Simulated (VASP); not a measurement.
# Ni (P6_3/mmc) in VASP: notebook

Runs on Ni. Level: PBE. Tasks: single point, relaxation of cell and atoms.

Everything below comes from runs of VASP 6.6.1. Logs are shortened: lines on timing, memory, paths and dates and some standing lists are left out, and cuts for length are marked.

### 1 The cell of the first run

Symmetry: P6_3/mmc, No. 194, hexagonal system. Conventional cell: a = 2.484 Å, b = 2.484 Å, c = 8.139 Å, α = 90.00°, β = 90.00°, γ = 120.00°. Within 3.3 Å of Ni (site symmetry -3m) lie 12 Ni at 2.48 to 2.49 Å. Ni (site symmetry -6m2) has 12 Ni at 2.48 to 2.49 Å within 3.3 Å.

This isn't the form of Ni at room conditions, which is fcc.

### 2 Single point, PBE

The input, INCAR:

```
PREC     = Accurate       # precision mode
ENCUT    = 520            # plane-wave cutoff, eV
EDIFF    = 1E-7           # SCF threshold, eV
ISMEAR   = -1             # smearing method
SIGMA    = 0.1            # smearing width, eV
LREAL    = False          # projectors in reciprocal space
LASPH    = True           # aspherical terms in the spheres
NELM     = 80             # most SCF steps
ALGO     = Normal         # electronic algorithm
ISIF     = 2              # what is computed and relaxed
LWAVE    = False          # write WAVECAR
LCHARG   = True           # write CHGCAR
GGA      = PE             # functional
LELF     = True           # ELF
LVHAR    = True         
NBANDS   = 28             # bands
```

The input, KPOINTS:

```
regular mesh
0
Gamma
  14 14 4
```

The input, POSCAR:

```
Ni
1.0
    2.4839897188      0.0000000000      0.0000000000
   -1.2419948594      2.1511981993      0.0000000000
    0.0000000000      0.0000000000      8.1388817054
Ni
4
Direct
    1.0000000000      0.0000000000      1.0000000000
    1.0000000000      0.0000000000      0.5000000000
    0.3333333333      0.6666666667      0.2500000000
    0.6666666667      0.3333333333      0.7500000000
```

Potentials or basis: VASP PAW PBE potentials, release 64 (Ni).

On the command line:

```sh
$ cat potpaw_PBE.64/Ni/POTCAR > POTCAR
$ mpirun -np 1 vasp_std > vasp.out
```

OUTCAR:

```text
PREC = Accurate
   ENCUT = 520
   EDIFF = 1E-7
   ISMEAR = -1
   LREAL = False
   LASPH = True
   NELM = 80
   ISIF = 2
   GGA = PE

 ion  position               nearest neighbor table
   1  0.000  0.000  0.000-   3 2.49   4 2.49   4 2.49   3 2.49   4 2.49   3 2.49
   2  0.000  0.000  0.500-   3 2.49   4 2.49   4 2.49   3 2.49   4 2.49   3 2.49
   3  0.333  0.667  0.250-   1 2.49   2 2.49   1 2.49   2 2.49   1 2.49   2 2.49
   4  0.667  0.333  0.750-   1 2.49   2 2.49   1 2.49   2 2.49   1 2.49   2 2.49

  LATTYP: Found a hexagonal cell.
 ALAT       =     2.4839897188
 C/A-ratio  =     3.2765359872

  Lattice vectors:

 A1 = (   2.4839897188,   0.0000000000,   0.0000000000)
 A2 = (  -1.2419948594,   2.1511981993,   0.0000000000)
 A3 = (   0.0000000000,   0.0000000000,   8.1388817054)

Analysis of symmetry for initial positions (statically):
=====================================================================
 Subroutine PRICEL returns:
 Original cell was already a primitive cell.

 Routine SETGRP: Setting up the symmetry group for a
 hexagonal supercell.

 Subroutine GETGRP returns: Found 24 space group operations
 (whereof 12 operations were pure point group operations)
 out of a pool of 24 trial point group operations.

The static configuration has the point symmetry D_3d.
 The point group associated with its full space group is D_6h.

Analysis of symmetry for dynamics (positions and initial velocities):
=====================================================================
 Subroutine PRICEL returns:
 Original cell was already a primitive cell.

 Routine SETGRP: Setting up the symmetry group for a
 hexagonal supercell.

 Subroutine GETGRP returns: Found 24 space group operations
 (whereof 12 operations were pure point group operations)
 out of a pool of 24 trial point group operations.

The dynamic configuration has the point symmetry D_3d.
 The point group associated with its full space group is D_6h.

 Subroutine INISYM returns: Found 24 space group operations
 (whereof 12 operations are pure point group operations),
 and found     1 'primitive' translations

----------------------------------------------------------------------------------------

                                     Primitive cell

  volume of cell :      43.4906

  direct lattice vectors                    reciprocal lattice vectors
     2.483989719  0.000000000  0.000000000     0.402578156  0.232428607  0.000000000
    -1.241994859  2.151198199  0.000000000     0.000000000  0.464857213  0.000000000
     0.000000000  0.000000000  8.138881705     0.000000000  0.000000000  0.122867003

  length of vectors
     2.483989719  2.483989719  8.138881705     0.464857213  0.464857213  0.122867003

  position of ions in fractional coordinates (direct lattice)
     0.000000000  0.000000000  0.000000000
     0.000000000  0.000000000  0.500000000
     0.333333333  0.666666667  0.250000000
     0.666666667  0.333333333  0.750000000

  ion indices of the primitive-cell ions
   primitive index   ion index
                 1           1
                 2           2
                 3           3
                 4           4

----------------------------------------------------------------------------------------

 KPOINTS: regular mesh

Automatic generation of k-mesh.
 Grid dimensions read from file:
 generate k-points for:   14   14    4

 Generating k-lattice:

  Cartesian coordinates                     Fractional coordinates (reciprocal lattice)
     0.028755583  0.016602043  0.000000000     0.071428571  0.000000000  0.000000000
     0.000000000  0.033204087  0.000000000     0.000000000  0.071428571  0.000000000
     0.000000000  0.000000000  0.030716751     0.000000000  0.000000000  0.250000000

  Length of vectors
     0.033204087  0.033204087  0.030716751

  Shift w.r.t. Gamma in fractional coordinates (k-lattice)
     0.000000000  0.000000000  0.000000000

 Subroutine IBZKPT returns following result:
 ===========================================

 Found     72 irreducible k-points:

 Following reciprocal coordinates:
            Coordinates               Weight
  0.000000  0.000000  0.000000      1.000000
  0.071429  0.000000  0.000000      6.000000
  0.142857  0.000000  0.000000      6.000000
  0.214286  0.000000  0.000000      6.000000
  0.285714  0.000000  0.000000      6.000000
  0.357143  0.000000  0.000000      6.000000
[... 16 lines left out ...]
  0.285714  0.285714  0.000000      6.000000
  0.357143  0.285714  0.000000      6.000000
 [... further k-points ...]
   k-points           NKPTS =     72   k-points in BZ     NKDIM =     72   number of bands    NBANDS=     28
   number of dos      NEDOS =    301   number of ions     NIONS =      4
   total plane-waves  NPLWV =  20736
   dimension x,y,z NGX =    18 NGY =   18 NGZ =   64
   dimension x,y,z NGXF=    36 NGYF=   36 NGZF=  128
   ions per type =               4
   NGX,Y,Z   is equivalent  to a cutoff of  12.05, 12.05, 13.07 a.u.
   NGXF,Y,Z  is equivalent  to a cutoff of  24.09, 24.09, 26.15 a.u.
 SYSTEM =  unknown system
   PREC   = accura    normal or accurate (medium, high low for compatibility)
   ISTART =      0    job   : 0-new  1-cont  2-samecut
   ICHARG =      2    charge: 1-file 2-atom 10-const
   ISPIN  =      1    spin polarized calculation?
   LNONCOLLINEAR =      F non collinear calculations
   LSORBIT =      F    spin-orbit coupling
   LASPH  =      T    aspherical Exc in radial PAW
   ENCUT  =  520.0 eV  38.22 Ry    6.18 a.u.   4.62  4.62 15.13*2*pi/ulx,y,z
   NELM   =     80;   NELMIN=  2; NELMDL= -5     # of ELM steps
   EDIFF  = 0.1E-06   stopping-criterion for ELM
   LREAL  =      F    real-space projection
   EDIFFG = 0.1E-05   stopping-criterion for IOM
   NSW    =      0    number of steps for IOM
   IBRION =     -1    ionic relax: 0-MD 1-quasi-New 2-CG
   NFREE  =      0    steps in history (QN), initial steepest desc. (CG)
   ISIF   =      2    stress and relaxation
   ISYM   =      2    0-nonsym 1-usesym 2-fastsym
   POTIM  = 0.5000    time-step for ionic-motion
   TEBEG  =    0.0;   TEEND  =   0.0 temperature during run
   PSTRESS=    0.0 pullay stress
   NELECT =      40.0000    total number of electrons
   NUPDOWN=      -1.0000    fix difference up-down
   EMIN   =  10.00;   EMAX   =-10.00  energy-range for DOS
   EFERMI =   0.00;   METHOD = LEGACY
   ISMEAR =    -1;   SIGMA  =   0.10  broadening in eV -4-tet -1-fermi 0-gaus
   EFERMI_NEDOS =   21; number of points for ismear=-14 and -15
   IALGO  =     38    algorithm
   IMIX   =      4    mixing-type and parameters
     AMIX     =   0.40;   BMIX     =  1.00
     AMIX_MAG =   1.60;   BMIX_MAG =  1.00
  volume/ion in A,a.u.               =      10.87        73.37
  Fermi-wavevector in a.u.,A,eV,Ry     =   1.592074  3.008583 34.486670  2.534699
  Thomas-Fermi vector in A             =   2.690515
   LORBIT       =      0    0 simple, 1 ext, 2 COOP (PROOUT), +10 PAW based schemes
   GGA     = PE    functional components
   LHFCALC =     F    Hartree Fock is set to
   AEXX    =    0.0000 exact exchange contribution
   IVDW    =     0    specifies the selected vdW correction
   LEPSILON=     F    determine dielectric tensor
   LRPA    =     F    only Hartree local field effects (RPA)
 non-spin polarized calculation
  energy-cutoff  :      520.00
  volume of cell :       43.49
 maximum number of plane-waves:      1192
   NGX =  9   NGY =  9   NGZ = 31

 number of electron      40.0000054 magnetization

 Free energy of the ion-electron system (eV)
  ---------------------------------------------------
  ext. energy  EPLUGINS =         0.00000000
  ---------------------------------------------------
  free energy    TOTEN  =       -21.82202559 eV

  energy without entropy =      -21.46067760  energy(sigma->0) =      -21.64135159

 E-fermi :   9.2300     XC(G=0): -13.2573

 val. band max:        9.2295452644   @ k =   0.2857   0.0000   0.0000
 cond. band min:       9.2330980140   @ k =   0.3571   0.2143   0.5000
 fundamental gap:      0.0035527497
 Fermi energy:         9.2300198999

 k-point     1 :       0.0000    0.0000    0.0000
  band No.  band energies     occupation
      1       0.3536      2.00000
      2       2.5928      2.00000
      3       2.5930      2.00000
      4       4.7777      2.00000
      5       6.9687      2.00000
      6       6.9967      2.00000
[... 20 lines left out ...]
     27      23.8103      0.00000
     28      31.7206      0.00000

 k-point     2 :       0.0714    0.0000    0.0000
  band No.  band energies     occupation
      1       0.5315      2.00000
      2       2.7495      2.00000
      3       2.7498      2.00000
      4       4.8926      2.00000
      5       6.8766      2.00000
      6       6.9497      2.00000
[... 20 lines left out ...]
     27      23.9406      0.00000
     28      30.1815      0.00000

 k-point     3 :       0.1429    0.0000    0.0000
  band No.  band energies     occupation
      1       1.0548      2.00000
      2       3.1959      2.00000
      3       3.1964      2.00000
      4       5.2027      2.00000
      5       6.6852      2.00000
      6       6.8314      2.00000
[... 20 lines left out ...]
     27      24.3176      0.00000
     28      26.7910      0.00000

 k-point     4 :       0.2143    0.0000    0.0000
  band No.  band energies     occupation
      1       1.8862      2.00000
      2       3.8426      2.00000
      3       3.8436      2.00000
      4       5.5782      2.00000
      5       6.5075      2.00000
      6       6.5707      2.00000
[... 578 lines left out ...]
     27      18.0870      0.00000
     28      20.0388      0.00000

 k-point    23 :       0.2857    0.2857    0.0000
  band No.  band energies     occupation
      1       5.7907      2.00000
      2       5.7955      2.00000
      3       5.8103      2.00000
      4       5.8914      2.00000
      5       6.0908      2.00000
      6       6.1312      2.00000
[... 20 lines left out ...]
     27      18.2838      0.00000
     28      18.3792      0.00000

 k-point    24 :       0.3571    0.2857    0.0000
  band No.  band energies     occupation
      1       5.8308      2.00000
      2       5.8631      2.00000
      3       6.0371      2.00000
      4       6.0990      2.00000
      5       6.1546      2.00000
      6       6.1679      2.00000
[... 20 lines left out ...]
     27      17.0257      0.00000
     28      18.2945      0.00000

 [... further k-points ...]

------------------------ aborting loop because EDIFF is reached ----------------------------------------

  FORCE on cell =-STRESS in cart. coord.  units (eV):
  Direction    XX          YY          ZZ          XY          YZ          ZX
  --------------------------------------------------------------------------------------
  -------------------------------------------------------------------------------------
  Total        0.0053447      0.0053447     -0.0017524     -0.0000000      0.0000000      0.0000000
  in kB        0.1968955      0.1968955     -0.0645564     -0.0000000      0.0000000      0.0000000
  external PRESSURE =       0.1097448 kB  Pullay stress =       0.0000000 kB

 VOLUME and BASIS-vectors are now :
 -----------------------------------------------------------------------------
  energy-cutoff  :      520.00
  volume of cell :       43.49
      direct lattice vectors                 reciprocal lattice vectors
     2.483989719  0.000000000  0.000000000     0.402578156  0.232428607  0.000000000
    -1.241994859  2.151198199  0.000000000     0.000000000  0.464857213  0.000000000
     0.000000000  0.000000000  8.138881705     0.000000000  0.000000000  0.122867003

 POSITION                                       TOTAL-FORCE (eV/Angst)
 -----------------------------------------------------------------------------------
      0.00000      0.00000      0.00000         0.000000      0.000000     -0.000000
      0.00000      0.00000      4.06944         0.000000      0.000000     -0.000000
     -0.00000      1.43413      2.03472         0.000000     -0.000000      0.000000
      1.24199      0.71707      6.10416        -0.000000      0.000000      0.000000
 -----------------------------------------------------------------------------------
    total drift:                                0.000000     -0.000000      0.000000

  FREE ENERGIE OF THE ION-ELECTRON SYSTEM (eV)
  ---------------------------------------------------
  free  energy   TOTEN  =       -21.8220255899 eV

  energy  without entropy=      -21.4606775993  energy(sigma->0) =      -21.64135159
```

It took 38 s on 1 thread of AMD EPYC 9R45 (Zen 5), shared host; peak memory 0.16 GiB.

What came out:

```
Free energy            : -21.8220 eV
Pressure               : 0.0 GPa
Band gap on the k mesh : zero (bands 20 and 21 overlap by 0.56 eV)
```

Caveat: the run has no spin polarisation.

(Part 1 of 2 ends here.)
